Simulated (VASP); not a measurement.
**ZnS: single point with r2SCAN**

The system is ZnS.

```
Zn S
1.0
     2.70799    2.70799    0.00000
    -2.70799    2.70799    0.00000
     0.00000    2.70799    2.67854
Zn S
1 1
Direct
  0.75000 0.25000 0.50000
  0.00000 0.00000 0.00000
```

This cell differs from its parent crystal: in-plane strain +0.005, then relaxed in part.

```yaml
Program: VASP 6.6.1
Task: single point
Functional: r2SCAN
Potentials_or_basis: VASP PAW PBE potentials, release 64 (Zn, S)
Cutoff: 520 eV
k_mesh: 8 × 8 × 8
Occupations: gaussian, width 0.01 eV
Spin: no spin polarisation
```

```json
{
  "Pressure": "-0.2 GPa",
  "Band gap on the k mesh": "2.67 eV"
}
```

Stress tensor (GPa, compression positive):
```
-0.34  0.00  0.00
 0.00 -0.34  0.00
 0.00  0.00  0.08
```

Levels at points of the mesh, in eV from the valence-band top:
```csv
k point,band 6,band 7,band 8,band 9,band 10,band 11,band 12,band 13
"(0.00, 0.00, 0.00)",-5.99,-0.04,-0.04,0.00,2.67,6.88,6.88,6.88
"(0.50, 0.00, 0.00)",-5.79,-5.45,-0.95,-0.89,3.80,7.32,7.42,9.41
"(0.50, 0.50, 0.00)",-5.78,-4.68,-2.31,-2.29,3.71,4.49,11.72,12.79
"(0.00, 0.00, 0.50)",-5.76,-4.61,-2.36,-2.36,3.65,4.38,11.86,12.81
```

Wall time 110 s on 1 thread of AMD EPYC 7R13 Processor (Zen 3), with other jobs on the host, peak memory 0.15 GiB.

Caveat: the cell differs from its parent crystal (in-plane strain +0.005, then relaxed in part); the PAW data sets were made with another functional, which shifts forces and pressure a little.
